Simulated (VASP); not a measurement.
Wanted: the native input for a VASP 6.6.1 run.

```
Task                   : single point
Functional             : RPBE
Dispersion             : D3(BJ)
Potentials or basis    : VASP PAW PBE potentials, release 64 (Pt, S)
Cutoff                 : 400 eV
k mesh                 : 15 × 15 × 1
Occupations            : gaussian, width 0.1 eV
Spin                   : no spin polarisation
Dipole correction      : yes
Further INCAR settings : ALGO = Normal; EDIFF = 1e-06; NBANDS = 18; NELMDL = -8
```

The structure of PtS2 lies in POSCAR:

```
PtS2
1.0
    3.4282862477      0.0000000000      0.0000000000
   -1.7141431238      2.9689829819      0.0000000000
    0.0000000000      0.0000000000     32.0000000000
Pt S
1 2
Direct
    0.0000000000      0.0000000000      0.5000000000
    0.3333333333      0.6666666667      0.5442970948
    0.3333333333      0.6666666667      0.4557029052
```

These files were run (other wordings do the same):

INCAR

```
SYSTEM = PtS2
PREC = Accurate
ENCUT = 400
EDIFF = 1E-6
ISMEAR = 0
SIGMA = 0.1
LREAL = .FALSE.
LASPH = .TRUE.
NELM = 120
ALGO = Normal
ISIF = 2
LWAVE = .FALSE.
LCHARG = .FALSE.
LDIPOL = .TRUE.
IDIPOL = 3
DIPOL = 0.5 0.5 0.500
GGA = RP
IVDW = 12
NBANDS = 18
GGA_COMPAT = .FALSE.
NELMDL = -8
```

KPOINTS

```
Automatic mesh
0
G
  15 15 1
  0 0 0
```

Potentials or basis: VASP PAW PBE potentials, release 64 (Pt, S).

The run is started by

```bash
$ cat potpaw_PBE.64/Pt/POTCAR potpaw_PBE.64/S/POTCAR > POTCAR
$ mpirun -np 1 vasp_std > vasp.out
```

It gave:

```
Largest force              : 0.662 eV/Å
Band gap on the k mesh     : zero (bands 11 and 12 overlap by 0.65 eV)
Dispersion energy per atom : -1.528 eV
```

Caveat: the PAW data sets were made with another functional, which shifts forces and pressure a little; spin-orbit coupling is left out, which moves the levels of the heavy elements.

It took 4.2 min on 1 thread of Intel Xeon 8259CL, on a shared host, peak memory 0.39 GiB.
